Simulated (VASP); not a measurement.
# GaP (Imm2) in VASP: a series of runs

Runs on GaP. Level: PBE. Tasks: relaxation of the atoms.

Everything below comes from runs of VASP 6.6.1. Logs are shortened: lines on timing, memory, paths and dates and some standing lists are left out, and cuts for length are marked.

### 1 The cell of the first run

It takes space group Imm2 (No. 44, orthorhombic). Conventional cell: a = 3.855 Å, b = 3.903 Å, c = 5.520 Å, α = 90.00°, β = 90.00°, γ = 90.00°. Ga (site symmetry mm2) has 4 P at 2.37 to 2.39 Å within 3.1 Å. Within 3.1 Å of P (site symmetry mm2) lie 4 Ga at 2.37 to 2.39 Å.

### 2 Relaxation of the atoms, PBE (strained cell)

File INCAR:

```
SYSTEM = GaP
PREC = Accurate ; ENCUT = 450
EDIFF = 1E-7 ; ISMEAR = 0
SIGMA = 0.02 ; LREAL = .False.
LASPH = .True. ; NELM = 120
ALGO = Normal ; ISIF = 2
LWAVE = .False. ; LCHARG = .False.
GGA = PE ; IBRION = 2
NSW = 60 ; EDIFFG = -0.002
GGA_COMPAT = .False. ; NELMIN = 4
```

File KPOINTS:

```
Automatic mesh
0
Gamma
  8 8 8
  0 0 0
```

File POSCAR:

```
GaP
1.0
   -0.0172078221      2.7429268436      2.7601346657
    2.7429268436     -0.0172078221      2.7601346657
    2.7257190215      2.7257190215      0.0000000000
Ga P
1 1
Direct
    0.0000000000      0.0000000000      0.0000000000
    0.2500000000      0.2500000000      0.2500000000
```

Potentials or basis: VASP PAW PBE potentials, release 64 (Ga_d, P).

Started as:

```sh
> cat potpaw_PBE.64/Ga_d/POTCAR potpaw_PBE.64/P/POTCAR > POTCAR
> mpirun -np 1 vasp_std > vasp.out
```

OUTCAR:

```text
SYSTEM = GaP
   PREC = Accurate
   ENCUT = 450
   EDIFF = 1E-7
   ISMEAR = 0
   LREAL = .False.
   LASPH = .True.
   NELM = 120
   ISIF = 2
   GGA = PE
   IBRION = 2
   NSW = 60
   EDIFFG = -0.002
   NELMIN = 4

 ion  position               nearest neighbor table
   1  0.000  0.000  0.000-   2 2.37   2 2.37   2 2.39   2 2.39
   2  0.250  0.250  0.250-   1 2.37   1 2.37   1 2.39   1 2.39

  LATTYP: Found a body centered orthorhombic cell.
 ALAT       =     3.8547488074
 B/A-ratio  =     1.0126262626
 C/A-ratio  =     1.4320697942

  Lattice vectors:

 A1 = (   0.0172078221,  -2.7429268436,  -2.7601346657)
 A2 = (  -0.0172078221,   2.7429268436,  -2.7601346657)
 A3 = (   2.7429268436,  -0.0172078221,   2.7601346657)

Analysis of symmetry for initial positions (statically):
=====================================================================
 Subroutine PRICEL returns:
 Original cell was already a primitive cell.

 Routine SETGRP: Setting up the symmetry group for a
 body centered orthorhombic supercell.

 Subroutine GETGRP returns: Found  4 space group operations
 (whereof  4 operations were pure point group operations)
 out of a pool of  8 trial point group operations.

The static configuration has the point symmetry C_2v.

Analysis of symmetry for dynamics (positions and initial velocities):
=====================================================================
 Subroutine PRICEL returns:
 Original cell was already a primitive cell.

 Routine SETGRP: Setting up the symmetry group for a
 body centered orthorhombic supercell.

 Subroutine GETGRP returns: Found  4 space group operations
 (whereof  4 operations were pure point group operations)
 out of a pool of  8 trial point group operations.

The dynamic configuration has the point symmetry C_2v.

 Subroutine INISYM returns: Found  4 space group operations
 (whereof  4 operations are pure point group operations),
 and found     1 'primitive' translations

----------------------------------------------------------------------------------------

                                     Primitive cell

  volume of cell :      41.5309

  direct lattice vectors                    reciprocal lattice vectors
    -0.017207822  2.742926844  2.760134666    -0.181150582  0.181150582  0.181150582
     2.742926844 -0.017207822  2.760134666     0.181150582 -0.181150582  0.181150582
     2.725719021  2.725719021  0.000000000     0.183437836  0.183437836 -0.181150582

  length of vectors
     3.891309182  3.891309182  3.854748807     0.313762011  0.313762011  0.316408617

  position of ions in fractional coordinates (direct lattice)
     0.000000000  0.000000000  0.000000000
     0.250000000  0.250000000  0.250000000

  ion indices of the primitive-cell ions
   primitive index   ion index
                 1           1
                 2           2

----------------------------------------------------------------------------------------

 KPOINTS: Automatic mesh

Automatic generation of k-mesh.
 Grid dimensions read from file:
 generate k-points for:    8    8    8

 Generating k-lattice:

  Cartesian coordinates                     Fractional coordinates (reciprocal lattice)
    -0.022643823  0.022643823  0.022643823     0.125000000 -0.000000000  0.000000000
     0.022643823 -0.022643823  0.022643823    -0.000000000  0.125000000  0.000000000
     0.022929730  0.022929730 -0.022643823    -0.000000000 -0.000000000  0.125000000

  Length of vectors
     0.039220251  0.039220251  0.039551077

  Shift w.r.t. Gamma in fractional coordinates (k-lattice)
     0.000000000  0.000000000  0.000000000

 Subroutine IBZKPT returns following result:
 ===========================================

 Found     95 irreducible k-points:

 Following reciprocal coordinates:
            Coordinates               Weight
  0.000000  0.000000  0.000000      1.000000
  0.125000  0.000000  0.000000      4.000000
  0.250000  0.000000  0.000000      4.000000
  0.375000 -0.000000  0.000000      4.000000
  0.500000  0.000000  0.000000      2.000000
  0.125000  0.125000  0.000000      2.000000
[... 16 lines left out ...]
  0.125000 -0.000000  0.125000      4.000000
  0.250000 -0.000000  0.125000      8.000000
 [... further k-points ...]
   k-points           NKPTS =     95   k-points in BZ     NKDIM =     95   number of bands    NBANDS=     13
   number of dos      NEDOS =    301   number of ions     NIONS =      2
   total plane-waves  NPLWV =  21952
   dimension x,y,z NGX =    28 NGY =   28 NGZ =   28
   dimension x,y,z NGXF=    56 NGYF=   56 NGZF=   56
   ions per type =               1   1
   NGX,Y,Z   is equivalent  to a cutoff of  11.96, 11.96, 12.08 a.u.
   NGXF,Y,Z  is equivalent  to a cutoff of  23.92, 23.92, 24.15 a.u.
 SYSTEM =  GaP
   PREC   = accura    normal or accurate (medium, high low for compatibility)
   ISTART =      0    job   : 0-new  1-cont  2-samecut
   ICHARG =      2    charge: 1-file 2-atom 10-const
   ISPIN  =      1    spin polarized calculation?
   LNONCOLLINEAR =      F non collinear calculations
   LSORBIT =      F    spin-orbit coupling
   LASPH  =      T    aspherical Exc in radial PAW
   ENCUT  =  450.0 eV  33.07 Ry    5.75 a.u.   6.73  6.73  6.67*2*pi/ulx,y,z
   NELM   =    120;   NELMIN=  4; NELMDL= -5     # of ELM steps
   EDIFF  = 0.1E-06   stopping-criterion for ELM
   LREAL  =      F    real-space projection
   EDIFFG = -.2E-02   stopping-criterion for IOM
   NSW    =     60    number of steps for IOM
   IBRION =      2    ionic relax: 0-MD 1-quasi-New 2-CG
   NFREE  =      1    steps in history (QN), initial steepest desc. (CG)
   ISIF   =      2    stress and relaxation
   ISYM   =      2    0-nonsym 1-usesym 2-fastsym
   POTIM  = 0.5000    time-step for ionic-motion
   TEBEG  =    0.0;   TEEND  =   0.0 temperature during run
   PSTRESS=    0.0 pullay stress
   NELECT =      18.0000    total number of electrons
   NUPDOWN=      -1.0000    fix difference up-down
   EMIN   =  10.00;   EMAX   =-10.00  energy-range for DOS
   EFERMI =   0.00;   METHOD = LEGACY
   ISMEAR =     0;   SIGMA  =   0.02  broadening in eV -4-tet -1-fermi 0-gaus
   EFERMI_NEDOS =   21; number of points for ismear=-14 and -15
   IALGO  =     38    algorithm
   IMIX   =      4    mixing-type and parameters
     AMIX     =   0.40;   BMIX     =  1.00
     AMIX_MAG =   1.60;   BMIX_MAG =  1.00
  volume/ion in A,a.u.               =      20.77       140.13
  Fermi-wavevector in a.u.,A,eV,Ry     =   1.238916  2.341211 20.883750  1.534912
  Thomas-Fermi vector in A             =   2.373421
   LORBIT       =      0    0 simple, 1 ext, 2 COOP (PROOUT), +10 PAW based schemes
   GGA     = PE    functional components
   LHFCALC =     F    Hartree Fock is set to
   AEXX    =    0.0000 exact exchange contribution
   IVDW    =     0    specifies the selected vdW correction
   LEPSILON=     F    determine dielectric tensor
   LRPA    =     F    only Hartree local field effects (RPA)
 conjugate gradient relaxation of ions
 non-spin polarized calculation
 Gauss-broadening in eV      SIGMA  =   0.02
  energy-cutoff  :      450.00
  volume of cell :       41.53
 maximum number of plane-waves:       926
   NGX = 13   NGY = 13   NGZ = 13

--------------------------------------- Ionic step        1  -------------------------------------------

 number of electron      18.0000011 magnetization

 Free energy of the ion-electron system (eV)
  ---------------------------------------------------
  ext. energy  EPLUGINS =         0.00000000
  ---------------------------------------------------
  free energy    TOTEN  =        -9.12273666 eV

  energy without entropy =       -9.12273666  energy(sigma->0) =       -9.12273666

------------------------ aborting loop because EDIFF is reached ----------------------------------------

  FORCE on cell =-STRESS in cart. coord.  units (eV):
  Direction    XX          YY          ZZ          XY          YZ          ZX
  --------------------------------------------------------------------------------------
  -------------------------------------------------------------------------------------
  Total        0.1169940      0.1169940     -0.0047413      0.2740075      0.0000000      0.0000000
  in kB        4.5133852      4.5133852     -0.1829092     10.5706420      0.0000000      0.0000000
  external PRESSURE =       2.9479537 kB  Pullay stress =       0.0000000 kB

 VOLUME and BASIS-vectors are now :
 -----------------------------------------------------------------------------
  energy-cutoff  :      450.00
  volume of cell :       41.53
      direct lattice vectors                 reciprocal lattice vectors
    -0.017207822  2.742926844  2.760134666    -0.181150582  0.181150582  0.181150582
     2.742926844 -0.017207822  2.760134666     0.181150582 -0.181150582  0.181150582
     2.725719021  2.725719021  0.000000000     0.183437836  0.183437836 -0.181150582
[... 37 lines left out ...]
 POSITION                                       TOTAL-FORCE (eV/Angst)
 -----------------------------------------------------------------------------------
      2.72572      2.72572      5.51617        -0.000000     -0.000000     -0.007558
      1.36286      1.36286      1.38416         0.000000      0.000000      0.007558
 -----------------------------------------------------------------------------------
    total drift:                                0.000001      0.000001     -0.000166

  FREE ENERGIE OF THE ION-ELECTRON SYSTEM (eV)
  ---------------------------------------------------
  free  energy   TOTEN  =        -9.1231153556 eV

  energy  without entropy=       -9.1231153556  energy(sigma->0) =       -9.12311536

--------------------------------------- Ionic step        3  -------------------------------------------

 number of electron      18.0000011 magnetization

 Free energy of the ion-electron system (eV)
  ---------------------------------------------------
  ext. energy  EPLUGINS =         0.00000000
  ---------------------------------------------------
  free energy    TOTEN  =        -9.12311846 eV

  energy without entropy =       -9.12311846  energy(sigma->0) =       -9.12311846

 E-fermi :   4.6040     XC(G=0):  -9.7167

 val. band max:        4.4529750893   @ k =   0.0000   0.0000   0.0000
 cond. band min:       5.9281203315   @ k =   0.0000   0.0000   0.5000
 fundamental gap:      1.4751452422
 Fermi energy:         4.6040120802

 k-point     1 :       0.0000    0.0000    0.0000
  band No.  band energies     occupation
      1     -10.1178      2.00000
      2     -10.1162      2.00000
      3     -10.1155      2.00000
      4     -10.0249      2.00000
      5     -10.0239      2.00000
      6      -7.9073      2.00000
      7       4.3610      2.00000
      8       4.3700      2.00000
      9       4.4530      2.00000
     10       6.0038      0.00000
     11       8.2138      0.00000
     12       8.3054      0.00000
     13       8.3581      0.00000

 k-point     2 :       0.1250    0.0000    0.0000
  band No.  band energies     occupation
      1     -10.1281      2.00000
      2     -10.1127      2.00000
      3     -10.1120      2.00000
      4     -10.0249      2.00000
      5     -10.0239      2.00000
      6      -7.7139      2.00000
      7       2.7313      2.00000
      8       4.1502      2.00000
      9       4.2370      2.00000
     10       6.7336      0.00000
     11       8.6096      0.00000
[... 339 lines left out ...]
 k-point    24 :       0.2500   -0.0000    0.1250
  band No.  band energies     occupation
      1     -10.1569      2.00000
      2     -10.1009      2.00000
      3     -10.0986      2.00000
      4     -10.0311      2.00000
      5     -10.0185      2.00000
      6      -7.2150      2.00000
      7       1.1234      2.00000
      8       3.2831      2.00000
      9       3.3576      2.00000
     10       7.2986      0.00000
     11       8.2963      0.00000
     12       9.9229      0.00000
     13      10.0504      0.00000

 [... further k-points ...]
[... 5 lines left out ...]
  --------------------------------------------------------------------------------------
  -------------------------------------------------------------------------------------
  Total        0.1129961      0.1129961     -0.0090043      0.2130142      0.0000000      0.0000000
  in kB        4.3591541      4.3591541     -0.3473676      8.2176490      0.0000000      0.0000000
  external PRESSURE =       2.7903135 kB  Pullay stress =       0.0000000 kB

 VOLUME and BASIS-vectors are now :
 -----------------------------------------------------------------------------
  energy-cutoff  :      450.00
  volume of cell :       41.53
      direct lattice vectors                 reciprocal lattice vectors
    -0.017207822  2.742926844  2.760134666    -0.181150582  0.181150582  0.181150582
     2.742926844 -0.017207822  2.760134666     0.181150582 -0.181150582  0.181150582
     2.725719021  2.725719021  0.000000000     0.183437836  0.183437836 -0.181150582

 POSITION                                       TOTAL-FORCE (eV/Angst)
 -----------------------------------------------------------------------------------
      2.72572      2.72572      5.51577        -0.000000     -0.000000     -0.000181
      1.36286      1.36286      1.38456         0.000000      0.000000      0.000181
 -----------------------------------------------------------------------------------
    total drift:                                0.000000      0.000000     -0.000131

  FREE ENERGIE OF THE ION-ELECTRON SYSTEM (eV)
  ---------------------------------------------------
  free  energy   TOTEN  =        -9.1231184560 eV

  energy  without entropy=       -9.1231184560  energy(sigma->0) =       -9.12311846

 reached required accuracy - stopping structural energy minimisation
```

Wall time 2.2 min (1 thread of Intel Xeon 8259CL, shared host); peak memory 0.19 GiB.

What came out:

```yaml
Free_energy: -9.1231 eV
Energy_gained_by_relaxing: 0.2 meV/atom
Ionic_steps: 3
Pressure_after_relaxing: 0.3 GPa
Band_gap_on_the_k_mesh: 1.48 eV (least direct gap 1.55 eV)
```

Stress tensor (GPa, compression positive):
```
 0.44  0.82  0.00
 0.82  0.44  0.00
 0.00  0.00 -0.03
```

Step by step:
```csv
step,energy change (eV),largest force (eV/Å),pressure (GPa)
1,0.0000,0.0849,0.29
2,-0.0004,0.0076,0.28
3,-0.0004,0.0002,0.28
```

Final structure:
```xyz
2
Lattice="-0.0172 2.7429 2.7601 2.7429 -0.0172 2.7601 2.7257 2.7257 0.0000" Properties=species:S:1:pos:R:3 pbc="T T T"
Ga    2.7257    2.7257    5.5158
P     1.3629    1.3629    1.3846
```

Levels at points of the mesh, in eV from the valence-band top:
| k point | band 5 | band 6 | band 7 | band 8 | band 9 | band 10 | band 11 | band 12 | band 13 |
| --- | --- | --- | --- | --- | --- | --- | --- | --- | --- |
| (0.00, 0.00, 0.00) | -14.48 | -12.36 | -0.09 | -0.08 | 0.00 | 1.55 | 3.76 | 3.85 | 3.91 |
| (0.50, 0.00, 0.00) | -14.47 | -10.40 | -6.56 | -1.15 | -1.06 | 1.59 | 4.66 | 4.74 | 8.20 |
| (0.50, 0.50, 0.00) | -14.46 | -9.53 | -6.72 | -2.70 | -2.55 | 1.63 | 1.88 | 10.32 | 10.38 |
| (0.00, 0.00, 0.50) | -14.47 | -10.35 | -6.53 | -1.18 | -1.16 | 1.48 | 4.64 | 4.64 | 8.15 |
| (0.50, 0.00, 0.50) | -14.46 | -9.50 | -6.68 | -2.67 | -2.66 | 1.64 | 1.77 | 10.32 | 10.33 |

Caveat: the cell differs from its parent crystal (strained cell). A k mesh can miss the band edges.

(Continued in part 2 of 2.)
